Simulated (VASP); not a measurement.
# CsCdAuSe2 (P1) in VASP: single point with r2SCAN

Aim: the single point of CsCdAuSe2 with r2SCAN.

Program: VASP 6.6.1. These are calculated values, not measurements. Logs are shortened: lines on timing, memory, paths and dates and some standing lists are left out, and cuts for length are marked.

### Step 1. The cell of the first run

The typed cell holds 10 atoms: a = 6.522 Å, b = 7.830 Å, c = 5.997 Å, α = 89.38°, β = 90.11°, γ = 63.70°.

### Step 2. Single point, r2SCAN

Input file POSCAR:

```
CsCdAuSe2
1.0
    6.5214959400     -0.0972441300      0.0065115700
    3.3645530100     -7.0697496800     -0.0422802700
   -0.0059706600     -0.0391177600     -5.9972729100
Cd Au Se Cs
2 2 4 2
Direct
    0.7302100000      0.0192500000      0.5076150000
    0.2520830000      0.9778700000      0.5153850000
    0.5238850000      0.9703580000      0.9959340000
    0.0180790000      0.0110920000      0.9950370000
    0.6306440000      0.7768480000      0.7060920000
    0.8960020000      0.2287410000      0.6933520000
    0.3867530000      0.2329890000      0.2812820000
    0.1002190000      0.7800350000      0.2732290000
    0.2446650000      0.4957840000      0.7785950000
    0.7436480000      0.4791980000      0.2542330000
```

Input file INCAR.step1:

```
SYSTEM = CsCdAuSe2
PREC = Accurate
ENCUT = 520
ISMEAR = -1
SIGMA = 0.1
LREAL = .False.
LASPH = .True.
NELM = 100
NBANDS = 55
GGA = PE
ALGO = Normal
EDIFF = 1E-4
LWAVE = .True.
LCHARG = .False.
```

Input file INCAR.step2:

```
SYSTEM = CsCdAuSe2
PREC = Accurate
ENCUT = 520
EDIFF = 1E-6
ISMEAR = -1
SIGMA = 0.1
LREAL = .False.
LASPH = .True.
NELM = 100
ALGO = Normal
ISIF = 2
LWAVE = .False.
LCHARG = .True.
METAGGA = R2SCAN
LMIXTAU = .True.
LELF = .True.
LVHAR = .True.
NBANDS = 55
ISTART = 1
```

Input file KPOINTS:

```
Automatic mesh
0
Gamma
  3 3 3
  0 0.5 0.5
```

Potentials or basis: VASP PAW PBE potentials, release 64 (Cd, Au, Se, Cs_sv).

Started as:

```
$ cat potpaw_PBE.64/Cd/POTCAR potpaw_PBE.64/Au/POTCAR potpaw_PBE.64/Se/POTCAR potpaw_PBE.64/Cs_sv/POTCAR > POTCAR
$ cp INCAR.step1 INCAR
$ mpirun -np 1 vasp_std > vasp.out
$ cp INCAR.step2 INCAR
$ mpirun -np 1 vasp_std > vasp.out
```

OUTCAR:

```text
SYSTEM = CsCdAuSe2
   PREC = Accurate
   ENCUT = 520
   EDIFF = 1E-6
   ISMEAR = -1
   LREAL = .False.
   LASPH = .True.
   NELM = 100
   ISIF = 2
   METAGGA = R2SCAN
   ISTART = 1

 ion  position               nearest neighbor table
   1  0.730  0.019  0.508-   7 2.51   5 2.55   6 2.59   8 2.72   2 3.27   2 3.28   3 3.31   3 3.44
                             4 3.46   4 3.59
   2  0.252  0.978  0.515-   5 2.53   6 2.53   8 2.63   7 2.87   4 3.22   1 3.27   1 3.28   3 3.37
                             4 3.43   3 3.58
   3  0.524  0.970  0.996-   5 2.22   7 2.53   4 3.17   1 3.31   2 3.37   4 3.38   1 3.44   2 3.58

   4  0.018  0.011  0.995-   8 2.33   6 2.35   3 3.17   2 3.22   3 3.38   2 3.43   1 3.46   1 3.59

   5  0.631  0.777  0.706-   3 2.22   2 2.53   1 2.55
   6  0.896  0.229  0.693-   4 2.35   2 2.53   1 2.59
   7  0.387  0.233  0.281-   1 2.51   3 2.53   2 2.87
   8  0.100  0.780  0.273-   4 2.33   2 2.63   1 2.72
   9  0.245  0.496  0.779-
  10  0.744  0.479  0.254-

  LATTYP: Found a triclinic cell.
 ALAT       =    11.8720030753
 B/A-ratio  =     0.5493785782
 C/A-ratio  =     0.5051719931
 COS(alpha) =     0.0018965269
 COS(beta)  =     0.0092470521
 COS(gamma) =     0.8065113861

  Lattice vectors:

 A1 = (  -9.6784388700,  -6.8752614200,  -0.0553034100)
 A2 = (  -6.5214959400,   0.0972441300,  -0.0065115700)
 A3 = (  -0.0059706600,  -0.0391177600,  -5.9972729100)

Analysis of symmetry for initial positions (statically):
=====================================================================
 Subroutine PRICEL returns:
 Original cell was already a primitive cell.

 Routine SETGRP: Setting up the symmetry group for a
 triclinic supercell.

 Subroutine GETGRP returns: Found  1 space group operations
 (whereof  1 operations were pure point group operations)
 out of a pool of  2 trial point group operations.

The static configuration has the point symmetry C_1 .

Analysis of symmetry for dynamics (positions and initial velocities):
=====================================================================
 Subroutine PRICEL returns:
 Original cell was already a primitive cell.

 Routine SETGRP: Setting up the symmetry group for a
 triclinic supercell.

 Subroutine GETGRP returns: Found  1 space group operations
 (whereof  1 operations were pure point group operations)
 out of a pool of  2 trial point group operations.

[... 104 lines left out ...]
   NELM   =    100;   NELMIN=  2; NELMDL=  0     # of ELM steps
   EDIFF  = 0.1E-05   stopping-criterion for ELM
   LREAL  =      F    real-space projection
[... 7 lines left out ...]
   TEBEG  =    0.0;   TEEND  =   0.0 temperature during run
   PSTRESS=    0.0 pullay stress
   NELECT =      88.0000    total number of electrons
   NUPDOWN=      -1.0000    fix difference up-down
   EMIN   =  10.00;   EMAX   =-10.00  energy-range for DOS
   EFERMI =   0.00;   METHOD = LEGACY
   ISMEAR =    -1;   SIGMA  =   0.10  broadening in eV -4-tet -1-fermi 0-gaus
   EFERMI_NEDOS =   21; number of points for ismear=-14 and -15
   IALGO  =     38    algorithm
   IMIX   =      4    mixing-type and parameters
     AMIX     =   0.40;   BMIX     =  1.00
     AMIX_MAG =   1.60;   BMIX_MAG =  1.00
  volume/ion in A,a.u.               =      27.45       185.26
  Fermi-wavevector in a.u.,A,eV,Ry     =   1.120395  2.117240 17.079200  1.255286
  Thomas-Fermi vector in A             =   2.257042
   LORBIT       =      0    0 simple, 1 ext, 2 COOP (PROOUT), +10 PAW based schemes
   METAGGA = R2SCAN    functional components
   LHFCALC =     F    Hartree Fock is set to
   AEXX    =    0.0000 exact exchange contribution
   IVDW    =     0    specifies the selected vdW correction
   LEPSILON=     F    determine dielectric tensor
   LRPA    =     F    only Hartree local field effects (RPA)
 non-spin polarized calculation
  energy-cutoff  :      520.00
  volume of cell :      274.53
 maximum number of plane-waves:      7412
 NGX is ok and might be reduce to    50
   NGX = 25   NGY = 29   NGZ = 23

 number of electron      87.9999996 magnetization

 Free energy of the ion-electron system (eV)
  ---------------------------------------------------
  ext. energy  EPLUGINS =         0.00000000
  ---------------------------------------------------
  free energy    TOTEN  =      -255.85367015 eV

  energy without entropy =     -255.85366840  energy(sigma->0) =     -255.85366927

 E-fermi :   3.9861     XC(G=0):  -9.9406

 val. band max:        2.7577665347   @ k =   0.0000   0.5000   0.5000
 cond. band min:       5.3065160236   @ k =  -0.0000   0.5000   0.1667
 fundamental gap:      2.5487494889
 Fermi energy:         3.9860772052

 k-point     1 :       0.0000    0.1667    0.1667
  band No.  band energies     occupation
      1     -19.2804      2.00000
      2     -19.1883      2.00000
      3     -11.2200      2.00000
      4     -10.8372      2.00000
      5     -10.2698      2.00000
      6     -10.0210      2.00000
[... 801 lines left out ...]
     54       8.3762      0.00000
     55       8.6319      0.00000

------------------------ aborting loop because EDIFF is reached ----------------------------------------

  FORCE on cell =-STRESS in cart. coord.  units (eV):
  Direction    XX          YY          ZZ          XY          YZ          ZX
  --------------------------------------------------------------------------------------
  -------------------------------------------------------------------------------------
  Total       10.2825724     14.6257887     17.5230669      1.4923789     -1.3745178     -0.7403085
  in kB       60.0093742     85.3565037    102.2650985      8.7095642     -8.0217233     -4.3204609
  external PRESSURE =      82.5436588 kB  Pullay stress =       0.0000000 kB

 VOLUME and BASIS-vectors are now :
 -----------------------------------------------------------------------------
  energy-cutoff  :      520.00
  volume of cell :      274.53
      direct lattice vectors                 reciprocal lattice vectors
     6.521495940 -0.097244130  0.006511570     0.154435681  0.073501019 -0.000633167
     3.364553010 -7.069749680 -0.042280270    -0.002125267 -0.142464726  0.000931355
    -0.005970660 -0.039117760 -5.997272910     0.000182662  0.001084168 -0.166749707

 POSITION                                       TOTAL-FORCE (eV/Angst)
 -----------------------------------------------------------------------------------
      4.82380     -0.22696     -3.04036         0.628189      0.311606      0.179615
      4.93098     -6.95797     -3.13061         0.253204     -0.157833      0.813830
      6.67539     -6.95009     -6.01050        -0.062260     -2.570637     -2.771558
      0.14928     -0.11910     -5.96786        -0.026513     -0.116505      0.181829
      6.72227     -5.58107     -4.26337         0.067118      3.160153      1.407471
      6.60874     -1.73139     -4.16206        -0.113047     -1.401126     -0.624631
      3.30443     -1.69579     -1.69426        -0.807500      0.012212      0.808789
      3.27642     -5.53509     -1.67096        -0.077619      1.227577     -0.800756
      3.25902     -3.55932     -4.68882         0.054147     -0.026514      0.027594
      6.46047     -3.47007     -1.54012         0.084281     -0.438933      0.777817
 -----------------------------------------------------------------------------------
    total drift:                               -0.000503      0.000994     -0.000534

  FREE ENERGIE OF THE ION-ELECTRON SYSTEM (eV)
  ---------------------------------------------------
  free  energy   TOTEN  =      -255.8536701492 eV

  energy  without entropy=     -255.8536683954  energy(sigma->0) =     -255.85366927
```

OUTCAR.step1:

```text
SYSTEM = CsCdAuSe2
   PREC = Accurate
   ENCUT = 520
   ISMEAR = -1
   LREAL = .False.
   LASPH = .True.
   NELM = 100
[... 1059 lines left out ...]
      3.27642     -5.53509     -1.67096        -0.119625      1.439049     -0.830497
      3.25902     -3.55932     -4.68882         0.040206     -0.017685      0.031124
      6.46047     -3.47007     -1.54012         0.070050     -0.390665      0.684297
 -----------------------------------------------------------------------------------
    total drift:                               -0.002296      0.002021     -0.000841

  FREE ENERGIE OF THE ION-ELECTRON SYSTEM (eV)
  ---------------------------------------------------
  free  energy   TOTEN  =       -29.2011665529 eV

  energy  without entropy=      -29.2011570964  energy(sigma->0) =      -29.20116182
```

Run time: 27 min. Hardware: 1 thread of Intel Xeon Platinum 8259CL at 2.50GHz (Skylake/Cascade Lake), shared host; peak memory 0.52 GiB.

What came out:

```
Free energy            : -255.8537 eV
Pressure               : 8.3 GPa
Largest force          : 3.781 eV/Å
Band gap on the k mesh : 2.55 eV (least direct gap 3.10 eV)
```

Forces in eV/Å, atoms in the order of the input:
```
Cd   0.628  0.312  0.180
Cd   0.253 -0.158  0.814
Au  -0.062 -2.571 -2.772
Au  -0.027 -0.117  0.182
Se   0.067  3.160  1.407
Se  -0.113 -1.401 -0.625
Se  -0.807  0.012  0.809
Se  -0.078  1.228 -0.801
Cs   0.054 -0.027  0.028
Cs   0.084 -0.439  0.778
```

Stress tensor (GPa, compression positive):
```
 6.00  0.87 -0.43
 0.87  8.54 -0.80
-0.43 -0.80 10.23
```

Levels at points of the mesh, in eV from the valence-band top:
| k point | band 42 | band 43 | band 44 | band 45 | band 46 | band 47 |
| --- | --- | --- | --- | --- | --- | --- |
| (0.00, 0.50, 0.50) | -0.74 | -0.32 | 0.00 | 3.61 | 3.65 | 3.74 |

Caveat: the cell stands under pressure; the PAW data sets were made with another functional, which shifts forces and pressure a little; spin-orbit coupling is left out, which moves the levels of the heavy elements; a shifted mesh leaves out Γ, where band edges can lie. A k mesh can miss the band edges.
